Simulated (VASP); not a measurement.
# HfB (P1) in VASP: single point with r2SCAN+D3(BJ)

Aim: the single point of HfB with r2SCAN+D3(BJ).

All numbers are computed with VASP 6.6.1; they aren't measurements. Logs are shortened: lines on timing, memory, paths and dates and some standing lists are left out, and cuts for length are marked.

## 1. The cell of the first run

The typed cell holds 2 atoms: a = 3.267 Å, b = 3.267 Å, c = 3.267 Å, α = 60.00°, β = 60.00°, γ = 60.00°.

## 2. Single point, r2SCAN+D3(BJ)

POSCAR reads:

```
HfB
1.0
    0.0000000000      2.3100000000      2.3100000000
    2.3100000000      0.0000000000      2.3100000000
    2.3100000000      2.3100000000      0.0000000000
Hf B
1 1
Direct
    0.5078629800      0.5187682500      0.4831282300
   -0.0031129200     -0.0016010800     -0.0191869900
```

INCAR.step1 reads:

```
PREC = Accurate ; ENCUT = 550
ISMEAR = -1 ; SIGMA = 0.05
LREAL = False ; LASPH = True
NELM = 120 ; NBANDS = 14
GGA = PE ; ALGO = Normal
EDIFF = 1E-5 ; LWAVE = True
LCHARG = False ; GGA_COMPAT = False
```

INCAR.step2 reads:

```
PREC = Accurate ; ENCUT = 550
EDIFF = 1E-6 ; ISMEAR = -1
SIGMA = 0.05 ; LREAL = False
LASPH = True ; NELM = 120
ALGO = Normal ; ISIF = 2
LWAVE = False ; LCHARG = True
METAGGA = R2SCAN ; LMIXTAU = True
IVDW = 12 ; VDW_S6 = 1.0
VDW_S8 = 0.78981345 ; VDW_A1 = 0.49484001
VDW_A2 = 5.73083694 ; LELF = True
LVHAR = True ; NBANDS = 14
ISTART = 1 ; GGA_COMPAT = False
```

KPOINTS reads:

```
Automatic mesh
0
Gamma
  8 8 8
```

Potentials or basis: VASP PAW PBE potentials, release 64 (Hf_pv, B).

Started as:

```
$ cat potpaw_PBE.64/Hf_pv/POTCAR potpaw_PBE.64/B/POTCAR > POTCAR
$ cp INCAR.step1 INCAR
$ mpirun -np 1 vasp_std > vasp.out
$ cp INCAR.step2 INCAR
$ mpirun -np 1 vasp_std > vasp.out
```

OUTCAR:

```text
PREC = Accurate
   ENCUT = 550
   EDIFF = 1E-6
   ISMEAR = -1
   LREAL = False
   LASPH = True
   NELM = 120
   ISIF = 2
   METAGGA = R2SCAN
   IVDW = 12
   ISTART = 1
 IVDW          = 12

 ion  position               nearest neighbor table
   1  0.508  0.519  0.483-   2 2.24   2 2.26   2 2.28   2 2.34   2 2.36   2 2.38
   2  0.997  0.998  0.981-   1 2.24   1 2.26   1 2.28   1 2.34   1 2.36   1 2.38

  LATTYP: Found a face centered cubic cell.
 ALAT       =     4.6200000000

  Lattice vectors:

 A1 = (   0.0000000000,   2.3100000000,   2.3100000000)
 A2 = (   2.3100000000,   0.0000000000,   2.3100000000)
 A3 = (   2.3100000000,   2.3100000000,   0.0000000000)

Analysis of symmetry for initial positions (statically):
=====================================================================
 Subroutine PRICEL returns:
 Original cell was already a primitive cell.

 Routine SETGRP: Setting up the symmetry group for a
 face centered cubic supercell.

 Subroutine GETGRP returns: Found  1 space group operations
 (whereof  1 operations were pure point group operations)
 out of a pool of 48 trial point group operations.

The static configuration has the point symmetry C_1 .

Analysis of symmetry for dynamics (positions and initial velocities):
=====================================================================
 Subroutine PRICEL returns:
 Original cell was already a primitive cell.

 Routine SETGRP: Setting up the symmetry group for a
 face centered cubic supercell.

 Subroutine GETGRP returns: Found  1 space group operations
 (whereof  1 operations were pure point group operations)
 out of a pool of 48 trial point group operations.

The dynamic configuration has the point symmetry C_1 .

 Subroutine INISYM returns: Found  1 space group operations
 (whereof  1 operations are pure point group operations),
 and found     1 'primitive' translations

----------------------------------------------------------------------------------------

                                     Primitive cell

  volume of cell :      24.6528

  direct lattice vectors                    reciprocal lattice vectors
     0.000000000  2.310000000  2.310000000    -0.216450216  0.216450216  0.216450216
[... 91 lines left out ...]
   NFREE  =      0    steps in history (QN), initial steepest desc. (CG)
   ISIF   =      2    stress and relaxation
   ISYM   =      2    0-nonsym 1-usesym 2-fastsym
   POTIM  = 0.5000    time-step for ionic-motion
   TEBEG  =    0.0;   TEEND  =   0.0 temperature during run
   PSTRESS=    0.0 pullay stress
   NELECT =      13.0000    total number of electrons
   NUPDOWN=      -1.0000    fix difference up-down
   EMIN   =  10.00;   EMAX   =-10.00  energy-range for DOS
   EFERMI =   0.00;   METHOD = LEGACY
   ISMEAR =    -1;   SIGMA  =   0.05  broadening in eV -4-tet -1-fermi 0-gaus
   EFERMI_NEDOS =   21; number of points for ismear=-14 and -15
   IALGO  =     38    algorithm
   IMIX   =      4    mixing-type and parameters
     AMIX     =   0.40;   BMIX     =  1.00
     AMIX_MAG =   1.60;   BMIX_MAG =  1.00
  volume/ion in A,a.u.               =      12.33        83.18
  Fermi-wavevector in a.u.,A,eV,Ry     =   1.322617  2.499383 23.800871  1.749315
  Thomas-Fermi vector in A             =   2.452285
   LORBIT       =      0    0 simple, 1 ext, 2 COOP (PROOUT), +10 PAW based schemes
   METAGGA = R2SCAN    functional components
   LHFCALC =     F    Hartree Fock is set to
   AEXX    =    0.0000 exact exchange contribution
   IVDW    =    12    specifies the selected vdW correction
   LEPSILON=     F    determine dielectric tensor
   LRPA    =     F    only Hartree local field effects (RPA)
 non-spin polarized calculation
  energy-cutoff  :      550.00
  volume of cell :       24.65
 maximum number of plane-waves:       740
 NGX is ok and might be reduce to    28
   NGX = 13   NGY = 13   NGZ = 13

 number of electron      13.0000000 magnetization

 Free energy of the ion-electron system (eV)
  ---------------------------------------------------
  ext. energy  EPLUGINS =         0.00000000
  ---------------------------------------------------
  free energy    TOTEN  =       -53.10285908 eV

  energy without entropy =      -53.09335044  energy(sigma->0) =      -53.09810476

 E-fermi :   5.0938     XC(G=0): -13.2224

 val. band max:        5.0873777669   @ k =   0.0000   0.0000   0.2500
 cond. band min:       5.0952362688   @ k =   0.2500   0.0000   0.1250
 fundamental gap:      0.0078585020
 Fermi energy:         5.0937988722

 k-point     1 :       0.0000    0.0000    0.0000
  band No.  band energies     occupation
      1     -24.3652      2.00000
      2     -24.3615      2.00000
      3     -24.3592      2.00000
      4      -5.1424      2.00000
      5       7.2609      0.00000
      6       7.3486      0.00000
      7       7.4685      0.00000
      8       8.6299      0.00000
      9       8.9655      0.00000
     10       9.4820      0.00000
     11       9.8480      0.00000
     12      10.0623      0.00000
     13      17.2528      0.00000
     14      18.8455      0.00000
[... 377 lines left out ...]
      1     -24.6794      2.00000
      2     -24.4397      2.00000
      3     -24.4239      2.00000
      4      -3.5769      2.00000
      5       3.9268      2.00000
      6       5.1617      0.40887
      7       5.9745      0.00000
      8       7.7273      0.00000
      9       9.9718      0.00000
     10      11.4092      0.00000
     11      13.1188      0.00000
     12      15.8120      0.00000
     13      19.2950      0.00000
     14      20.0887      0.00000

 [... further k-points ...]

------------------------ aborting loop because EDIFF is reached ----------------------------------------

 Edisp (eV)   -0.37767

 E8    (eV) :    -0.1469

  FORCE on cell =-STRESS in cart. coord.  units (eV):
  Direction    XX          YY          ZZ          XY          YZ          ZX
  --------------------------------------------------------------------------------------
  -------------------------------------------------------------------------------------
  Total       4.28136     4.19426     4.41299    -0.04121    -0.06047    -0.10745
  in kB     278.24442   272.58382   286.79893    -2.67855    -3.92994    -6.98325
  external pressure =      279.21 kB  Pullay stress =        0.00 kB

 VOLUME and BASIS-vectors are now :
 -----------------------------------------------------------------------------
  energy-cutoff  :      550.00
  volume of cell :       24.65
      direct lattice vectors                 reciprocal lattice vectors
     0.000000000  2.310000000  2.310000000    -0.216450216  0.216450216  0.216450216
     2.310000000  0.000000000  2.310000000     0.216450216 -0.216450216  0.216450216
     2.310000000  2.310000000  0.000000000     0.216450216  0.216450216 -0.216450216

 POSITION                                       TOTAL-FORCE (eV/Angst)
 -----------------------------------------------------------------------------------
      2.31438      2.28919      2.37152        -0.579390     -0.333710     -0.820526
      4.57198      4.56849      4.60911         0.579390      0.333710      0.820526
 -----------------------------------------------------------------------------------
    total drift:                               -0.000112     -0.000060     -0.000130

  FREE ENERGIE OF THE ION-ELECTRON SYSTEM (eV)
  ---------------------------------------------------
  free  energy   TOTEN  =       -53.4805271183 eV

  energy  without entropy=      -53.4710184813  energy(sigma->0) =      -53.47577280
```

OSZICAR.step1:

```text
N       E                     dE             d eps       ncg     rms          rms(c)
DAV:   1     0.234000897558E+02    0.23400E+02   -0.71663E+03  7296   0.906E+02
DAV:   2    -0.177096094760E+02   -0.41110E+02   -0.38988E+02  9044   0.200E+02
DAV:   3    -0.187450135176E+02   -0.10354E+01   -0.10298E+01  9374   0.217E+01
DAV:   4    -0.187484921011E+02   -0.34786E-02   -0.34784E-02  8186   0.156E+00
DAV:   5    -0.187485097301E+02   -0.17629E-04   -0.17629E-04  9498   0.100E-01    0.666E+01
DAV:   6    -0.171662896866E+02    0.15822E+01   -0.26460E+00  8858   0.996E+00    0.419E+01
DAV:   7    -0.171297552660E+02    0.36534E-01   -0.76795E-01 10010   0.566E+00    0.947E+00
DAV:   8    -0.170971658016E+02    0.32589E-01   -0.10700E-01  7820   0.197E+00    0.106E+00
DAV:   9    -0.170973471557E+02   -0.18135E-03   -0.52911E-03  9542   0.528E-01    0.166E-01
DAV:  10    -0.170973292278E+02    0.17928E-04   -0.13208E-04  7916   0.783E-02    0.420E-02
DAV:  11    -0.170973293773E+02   -0.14953E-06   -0.90464E-06  7318   0.223E-02
   1 F= -.17097329E+02 E0= -.17092179E+02  d E =-.103003E-01
```

It took 6.1 min on 1 thread of Intel Xeon (Emerald Rapids), shared host; peak memory 0.26 GiB.

What came out:

| Property | Result |
| --- | --- |
| Free energy | -53.4805 eV |
| Pressure | 27.9 GPa |
| Largest force | 1.058 eV/Å |
| Band gap on the k mesh | zero (an odd number of electrons rules out a gap without spin polarisation) |
| Dispersion energy per atom | -0.189 eV |

Forces in eV/Å, atoms in the order of the input:
```
Hf  -0.579 -0.334 -0.821
B    0.579  0.334  0.821
```

Stress tensor (GPa, compression positive):
```
27.82 -0.27 -0.70
-0.27 27.26 -0.39
-0.70 -0.39 28.68
```

Caveat: three body term missing; the cell stands under pressure; the PAW data sets were made with another functional, which shifts forces and pressure a little; spin-orbit coupling is left out, which moves the levels of the heavy elements; an odd number of electrons without spin polarisation forces a metal; a magnetic or distorted state may lie lower.
